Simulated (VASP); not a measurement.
# C (P6_3/mmc) in VASP: further runs

C is run at these levels: PBE; tasks: single point.

Program: VASP 6.6.1. These are calculated values, not measurements. Logs are shortened: lines on timing, memory, paths and dates and some standing lists are left out, and cuts for length are marked.

**1. The cell of the first run**

Symmetry: P6_3/mmc, No. 194, hexagonal system. Conventional cell: a = 2.486 Å, b = 2.486 Å, c = 4.139 Å, α = 90.00°, β = 90.00°, γ = 120.00°. Within 2.0 Å of C (site symmetry 3m) lie 4 C at 1.53 to 1.55 Å.

**2. Single point, PBE (strained cell)**

The input, INCAR:

```
SYSTEM = C
ALGO = Normal
EDIFF = 1E-6
ENCUT = 600
GGA = PE
GGA_COMPAT = .False.
ISIF = 2
ISMEAR = 0
LASPH = .True.
LCHARG = .False.
LREAL = .False.
LWAVE = .False.
NBANDS = 16
NELM = 120
PREC = Accurate
SIGMA = 0.02
```

The input, KPOINTS:

```
k-points
0
Gamma
  9 9 6
  0 0 0
```

The input, POSCAR:

```
C
1.0
    2.4864859322      0.0000000000      0.0000000000
   -1.2432429661      2.1533599834      0.0000000000
    0.0000000000      0.0000000000      4.1385025826
C
4
Direct
    0.3333333333      0.6666666667     -0.0001542105
    0.6666666667      0.3333333333      0.4998457895
    0.3333333333      0.6666666667      0.3741542105
    0.6666666667      0.3333333333      0.8741542105
```

Potentials or basis: VASP PAW PBE potentials, release 64 (C).

On the command line:

```console
cat potpaw_PBE.64/C/POTCAR > POTCAR
mpirun -np 1 vasp_std > vasp.out
```

OUTCAR:

```text
SYSTEM = C
   EDIFF = 1E-6
   ENCUT = 600
   GGA = PE
   ISIF = 2
   ISMEAR = 0
   LASPH = .True.
   LREAL = .False.
   NELM = 120
   PREC = Accurate

 ion  position               nearest neighbor table
   1  0.333  0.667  1.000-   4 1.53   4 1.53   4 1.53   3 1.55
   2  0.667  0.333  0.500-   3 1.53   3 1.53   3 1.53   4 1.55
   3  0.333  0.667  0.374-   2 1.53   2 1.53   2 1.53   1 1.55
   4  0.667  0.333  0.874-   1 1.53   1 1.53   1 1.53   2 1.55

  LATTYP: Found a hexagonal cell.
 ALAT       =     2.4864859322
 C/A-ratio  =     1.6643981488

  Lattice vectors:

 A1 = (   2.4864859322,   0.0000000000,   0.0000000000)
 A2 = (  -1.2432429661,   2.1533599834,   0.0000000000)
 A3 = (   0.0000000000,   0.0000000000,   4.1385025826)

Analysis of symmetry for initial positions (statically):
=====================================================================
 Subroutine PRICEL returns:
 Original cell was already a primitive cell.

 Routine SETGRP: Setting up the symmetry group for a
 hexagonal supercell.

 Subroutine GETGRP returns: Found 24 space group operations
 (whereof  6 operations were pure point group operations)
 out of a pool of 24 trial point group operations.

The static configuration has the point symmetry C_3v.
 The point group associated with its full space group is D_6h.

Analysis of symmetry for dynamics (positions and initial velocities):
=====================================================================
 Subroutine PRICEL returns:
 Original cell was already a primitive cell.

 Routine SETGRP: Setting up the symmetry group for a
 hexagonal supercell.

 Subroutine GETGRP returns: Found 24 space group operations
 (whereof  6 operations were pure point group operations)
 out of a pool of 24 trial point group operations.

The dynamic configuration has the point symmetry C_3v.
 The point group associated with its full space group is D_6h.

 Subroutine INISYM returns: Found 24 space group operations
 (whereof  6 operations are pure point group operations),
 and found     1 'primitive' translations

----------------------------------------------------------------------------------------

                                     Primitive cell

  volume of cell :      22.1588

  direct lattice vectors                    reciprocal lattice vectors
     2.486485932  0.000000000  0.000000000     0.402174003  0.232195269  0.000000000
    -1.243242966  2.153359983  0.000000000     0.000000000  0.464390537  0.000000000
     0.000000000  0.000000000  4.138502583     0.000000000  0.000000000  0.241633291

  length of vectors
     2.486485932  2.486485932  4.138502583     0.464390537  0.464390537  0.241633291

  position of ions in fractional coordinates (direct lattice)
     0.333333333  0.666666667  0.999845790
     0.666666667  0.333333333  0.499845790
     0.333333333  0.666666667  0.374154211
     0.666666667  0.333333333  0.874154211

  ion indices of the primitive-cell ions
   primitive index   ion index
                 1           1
                 2           2
                 3           3
                 4           4

----------------------------------------------------------------------------------------

 KPOINTS: k-points

Automatic generation of k-mesh.
 Grid dimensions read from file:
 generate k-points for:    9    9    6

 Generating k-lattice:

  Cartesian coordinates                     Fractional coordinates (reciprocal lattice)
     0.044686000  0.025799474  0.000000000     0.111111111  0.000000000  0.000000000
     0.000000000  0.051598949  0.000000000     0.000000000  0.111111111  0.000000000
     0.000000000  0.000000000  0.040272215     0.000000000  0.000000000  0.166666667

  Length of vectors
     0.051598949  0.051598949  0.040272215

  Shift w.r.t. Gamma in fractional coordinates (k-lattice)
     0.000000000  0.000000000  0.000000000

 Subroutine IBZKPT returns following result:
 ===========================================

 Found     48 irreducible k-points:

 Following reciprocal coordinates:
            Coordinates               Weight
  0.000000  0.000000  0.000000      1.000000
  0.111111 -0.000000  0.000000      6.000000
  0.222222  0.000000  0.000000      6.000000
  0.333333  0.000000  0.000000      6.000000
  0.444444  0.000000  0.000000      6.000000
  0.111111  0.111111  0.000000      6.000000
[... 16 lines left out ...]
  0.333333  0.222222  0.166667     24.000000
  0.333333  0.333333  0.166667      4.000000
 [... further k-points ...]
   k-points           NKPTS =     48   k-points in BZ     NKDIM =     48   number of bands    NBANDS=     16
   number of dos      NEDOS =    301   number of ions     NIONS =      4
   total plane-waves  NPLWV =  14400
   dimension x,y,z NGX =    20 NGY =   20 NGZ =   36
   dimension x,y,z NGXF=    40 NGYF=   40 NGZF=   72
   ions per type =               4
   NGX,Y,Z   is equivalent  to a cutoff of  13.37, 13.37, 14.46 a.u.
   NGXF,Y,Z  is equivalent  to a cutoff of  26.74, 26.74, 28.92 a.u.
 SYSTEM =  C
   PREC   = accura    normal or accurate (medium, high low for compatibility)
   ISTART =      0    job   : 0-new  1-cont  2-samecut
   ICHARG =      2    charge: 1-file 2-atom 10-const
   ISPIN  =      1    spin polarized calculation?
   LNONCOLLINEAR =      F non collinear calculations
   LSORBIT =      F    spin-orbit coupling
   LASPH  =      T    aspherical Exc in radial PAW
   ENCUT  =  600.0 eV  44.10 Ry    6.64 a.u.   4.97  4.97  8.27*2*pi/ulx,y,z
   NELM   =    120;   NELMIN=  2; NELMDL= -5     # of ELM steps
   EDIFF  = 0.1E-05   stopping-criterion for ELM
   LREAL  =      F    real-space projection
   EDIFFG = 0.1E-04   stopping-criterion for IOM
   NSW    =      0    number of steps for IOM
   IBRION =     -1    ionic relax: 0-MD 1-quasi-New 2-CG
   NFREE  =      0    steps in history (QN), initial steepest desc. (CG)
   ISIF   =      2    stress and relaxation
   ISYM   =      2    0-nonsym 1-usesym 2-fastsym
   POTIM  = 0.5000    time-step for ionic-motion
   TEBEG  =    0.0;   TEEND  =   0.0 temperature during run
   PSTRESS=    0.0 pullay stress
   NELECT =      16.0000    total number of electrons
   NUPDOWN=      -1.0000    fix difference up-down
   EMIN   =  10.00;   EMAX   =-10.00  energy-range for DOS
   EFERMI =   0.00;   METHOD = LEGACY
   ISMEAR =     0;   SIGMA  =   0.02  broadening in eV -4-tet -1-fermi 0-gaus
   EFERMI_NEDOS =   21; number of points for ismear=-14 and -15
   IALGO  =     38    algorithm
   IMIX   =      4    mixing-type and parameters
     AMIX     =   0.40;   BMIX     =  1.00
     AMIX_MAG =   1.60;   BMIX_MAG =  1.00
  volume/ion in A,a.u.               =       5.54        37.38
  Fermi-wavevector in a.u.,A,eV,Ry     =   1.468699  2.775439 29.348820  2.157077
  Thomas-Fermi vector in A             =   2.584166
   LORBIT       =      0    0 simple, 1 ext, 2 COOP (PROOUT), +10 PAW based schemes
   GGA     = PE    functional components
   LHFCALC =     F    Hartree Fock is set to
   AEXX    =    0.0000 exact exchange contribution
   IVDW    =     0    specifies the selected vdW correction
   LEPSILON=     F    determine dielectric tensor
   LRPA    =     F    only Hartree local field effects (RPA)
 non-spin polarized calculation
 Gauss-broadening in eV      SIGMA  =   0.02
  energy-cutoff  :      600.00
  volume of cell :       22.16
 maximum number of plane-waves:       762
 NGX is ok and might be reduce to    20

 number of electron      16.0000002 magnetization

 Free energy of the ion-electron system (eV)
  ---------------------------------------------------
  ext. energy  EPLUGINS =         0.00000000
  ---------------------------------------------------
  free energy    TOTEN  =       -36.25051679 eV

  energy without entropy =      -36.25051679  energy(sigma->0) =      -36.25051679

 E-fermi :  10.5628     XC(G=0): -13.3641

 val. band max:       10.3791507780   @ k =   0.0000   0.0000   0.0000
 cond. band min:      13.5997900858   @ k =   0.3333   0.3333   0.0000
 fundamental gap:      3.2206393078
 Fermi energy:        10.5628097918

 k-point     1 :       0.0000    0.0000    0.0000
  band No.  band energies     occupation
      1     -11.7461      2.00000
      2      -6.0366      2.00000
      3      -3.5993      2.00000
      4       7.2182      2.00000
      5       7.2182      2.00000
      6       9.8603      2.00000
[... 8 lines left out ...]
     15      25.0519      0.00000
     16      28.3423      0.00000

 k-point     2 :       0.1111   -0.0000    0.0000
  band No.  band energies     occupation
      1     -11.4344      2.00000
      2      -5.7565      2.00000
      3      -3.3079      2.00000
      4       5.7535      2.00000
      5       6.6072      2.00000
      6       9.1350      2.00000
[... 8 lines left out ...]
     15      25.4011      0.00000
     16      27.0883      0.00000

 k-point     3 :       0.2222    0.0000    0.0000
  band No.  band energies     occupation
      1     -10.5060      2.00000
      2      -4.9210      2.00000
      3      -2.4750      2.00000
      4       2.7050      2.00000
      5       5.4183      2.00000
      6       6.5131      2.00000
[... 8 lines left out ...]
     15      25.1077      0.00000
     16      26.2858      0.00000

 k-point     4 :       0.3333    0.0000    0.0000
  band No.  band energies     occupation
      1      -8.9888      2.00000
      2      -3.5507      2.00000
      3      -1.6316      2.00000
      4      -0.1186      2.00000
      5       3.6173      2.00000
      6       4.3937      2.00000
[... 8 lines left out ...]
     15      25.5796      0.00000
     16      26.9811      0.00000

 k-point     5 :       0.4444    0.0000    0.0000
  band No.  band energies     occupation
      1      -7.0256      2.00000
      2      -3.8437      2.00000
      3      -1.7398      2.00000
      4       0.6095      2.00000
      5       0.9675      2.00000
      6       3.8334      2.00000
[... 8 lines left out ...]
     15      27.0656      0.00000
     16      28.8770      0.00000

 k-point     6 :       0.1111    0.1111    0.0000
  band No.  band energies     occupation
      1     -10.8143      2.00000
      2      -5.1987      2.00000
      3      -2.7433      2.00000
      4       3.8706      2.00000
      5       5.2756      2.00000
      6       7.4874      2.00000
[... 8 lines left out ...]
     15      25.9544      0.00000
     16      26.1347      0.00000

 k-point     7 :       0.2222    0.1111    0.0000
  band No.  band energies     occupation
      1      -9.5895      2.00000
      2      -4.0949      2.00000
      3      -1.7561      2.00000
      4       1.1428      2.00000
      5       3.7500      2.00000
      6       5.0392      2.00000
[... 8 lines left out ...]
     15      25.4476      0.00000
     16      25.9735      0.00000

 k-point     8 :       0.3333    0.1111    0.0000
  band No.  band energies     occupation
      1      -7.8171      2.00000
      2      -2.4863      2.00000
      3      -2.4391      2.00000
      4       0.2195      2.00000
      5       2.3543      2.00000
      6       2.8626      2.00000
[... 8 lines left out ...]
     15      26.2710      0.00000
     16      27.3077      0.00000

 k-point     9 :       0.4444    0.1111    0.0000
  band No.  band energies     occupation
      1      -6.1636      2.00000
      2      -4.4341      2.00000
      3      -0.8968      2.00000
      4       0.3686      2.00000
      5       1.0276      2.00000
      6       2.6901      2.00000
[... 8 lines left out ...]
     15      27.2052      0.00000
     16      29.2543      0.00000
[... 172 lines left out ...]
 k-point    19 :       0.2222    0.1111    0.1667
  band No.  band energies     occupation
      1      -9.4025      2.00000
      2      -5.1733      2.00000
      3      -0.5152      2.00000
      4       1.4173      2.00000
      5       3.8841      2.00000
      6       4.4684      2.00000
[... 8 lines left out ...]
     15      24.5714      0.00000
     16      26.4280      0.00000

 k-point    20 :       0.3333    0.1111    0.1667
  band No.  band energies     occupation
      1      -7.6342      2.00000
      2      -3.5724      2.00000
      3      -2.0880      2.00000
      4       1.1787      2.00000
      5       1.8234      2.00000
      6       3.0643      2.00000
[... 8 lines left out ...]
     15      25.7059      0.00000
     16      28.0185      0.00000

 k-point    21 :       0.4444    0.1111    0.1667
  band No.  band energies     occupation
      1      -5.9893      2.00000
      2      -4.2663      2.00000
      3      -1.9133      2.00000
      4      -0.3217      2.00000
      5       2.0857      2.00000
      6       3.0110      2.00000
[... 8 lines left out ...]
     15      26.5002      0.00000
     16      28.7069      0.00000

 k-point    22 :       0.2222    0.2222    0.1667
  band No.  band energies     occupation
      1      -7.9149      2.00000
      2      -3.8053      2.00000
      3      -1.0315      2.00000
      4       1.4142      2.00000
      5       1.6041      2.00000
      6       2.7936      2.00000
[... 8 lines left out ...]
     15      24.2503      0.00000
     16      26.8959      0.00000

 k-point    23 :       0.3333    0.2222    0.1667
  band No.  band energies     occupation
      1      -5.9997      2.00000
      2      -3.2703      2.00000
      3      -1.8542      2.00000
      4       0.3972      2.00000
      5       0.7704      2.00000
      6       2.6959      2.00000
[... 8 lines left out ...]
     15      25.8023      0.00000
     16      27.1727      0.00000

 k-point    24 :       0.3333    0.3333    0.1667
  band No.  band energies     occupation
      1      -4.2978      2.00000
      2      -4.2978      2.00000
      3      -0.8227      2.00000
      4      -0.2943      2.00000
      5      -0.2943      2.00000
      6       2.7262      2.00000
[... 8 lines left out ...]
     15      26.2333      0.00000
     16      26.2333      0.00000

 [... further k-points ...]
[... 5 lines left out ...]
  --------------------------------------------------------------------------------------
  -------------------------------------------------------------------------------------
  Total        1.9082559      1.9082559      1.9365915      0.0000000     -0.0000000     -0.0000000
  in kB      137.9752889    137.9752889    140.0240783      0.0000000     -0.0000000     -0.0000000
  external PRESSURE =     138.6582187 kB  Pullay stress =       0.0000000 kB

 VOLUME and BASIS-vectors are now :
 -----------------------------------------------------------------------------
  energy-cutoff  :      600.00
  volume of cell :       22.16
      direct lattice vectors                 reciprocal lattice vectors
     2.486485932  0.000000000  0.000000000     0.402174003  0.232195269  0.000000000
    -1.243242966  2.153359983  0.000000000     0.000000000  0.464390537  0.000000000
     0.000000000  0.000000000  4.138502583     0.000000000  0.000000000  0.241633291

 POSITION                                       TOTAL-FORCE (eV/Angst)
 -----------------------------------------------------------------------------------
     -0.00000      1.43557      4.13786         0.000000      0.000000      0.004063
      1.24324      0.71779      2.06861        -0.000000     -0.000000      0.004063
     -0.00000      1.43557      1.54844        -0.000000      0.000000     -0.004063
      1.24324      0.71779      3.61769        -0.000000     -0.000000     -0.004063
 -----------------------------------------------------------------------------------
    total drift:                               -0.000000      0.000000     -0.000005

  FREE ENERGIE OF THE ION-ELECTRON SYSTEM (eV)
  ---------------------------------------------------
  free  energy   TOTEN  =       -36.2505167856 eV

  energy  without entropy=      -36.2505167856  energy(sigma->0) =      -36.25051679
```

Run time: 14 s. Hardware: 1 thread of Intel Xeon 8481C, shared host; peak memory 0.14 GiB.

Results:

* Free energy: -36.2505 eV
* Pressure: 13.9 GPa
* Largest force: 0.004 eV/Å
* Band gap on the k mesh: 3.22 eV (least direct gap 5.00 eV)

Forces on the atoms (eV/Å):
```
C    0.000  0.000  0.004
C    0.000  0.000  0.004
C    0.000  0.000 -0.004
C    0.000  0.000 -0.004
```

Stress tensor (GPa, compression positive):
```
13.80  0.00  0.00
 0.00 13.80  0.00
 0.00  0.00 14.00
```

Caveat: the cell differs from its parent crystal (strained cell); the cell stands under pressure. A k mesh can miss the band edges.

[end of part 1 of 2]
